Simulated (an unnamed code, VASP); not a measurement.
Two plane-wave programs on BaO

```
Ba O
1.0
     0.00000    2.73154    2.73154
     2.73154    0.00000    2.73154
     2.73154    2.73154    0.00000
Ba O
1 1
Direct
  0.00000 0.00000 0.00000
  0.50000 0.50000 0.50000
```

Alike in both runs: task single point; functional r2SCAN; k mesh 8 × 8 × 8; occupations fermi-dirac, width 0.05 eV; no spin polarisation.

|  | VASP | unnamed code |
| --- | --- | --- |
| version | VASP 6.6.1 | unnamed code |
| potentials or method | VASP PAW PBE potentials, release 64 (Ba_sv, O) | unnamed-code PAW |
| plane-wave cutoff (eV) | 660 | 500 |
| valence electrons in the cell | 16 | 16 |

VASP gave:

- gap on the k mesh at the Fermi level (eV): 2.16
- least direct gap on the mesh (eV): 2.16
- pressure (GPa): 5.7

Q: What did the unnamed code give for the same quantities?

A: gap on the k mesh at the Fermi level (eV): 2.22; least direct gap on the mesh (eV): 2.22; pressure (GPa): 3.7.

VASP's potentials were made for PBE, not for r2SCAN.

Spin-orbit coupling is off throughout.

Cost of the runs:

- unnamed code: 2.7 s of wall time on 2 threads of an AMD EPYC 7R43 (Zen 3), started by `dft run input.yaml --threads 2 --pin off --max-ram 5632MiB --backend cpu --events-out ev --progress --plain --runs-dir out`.

Each time is that of a single run on a host shared with other jobs, which can slow it. A run may also have computed things that aren't shown. The unnamed code was a development build. These times show the scale of the cost.
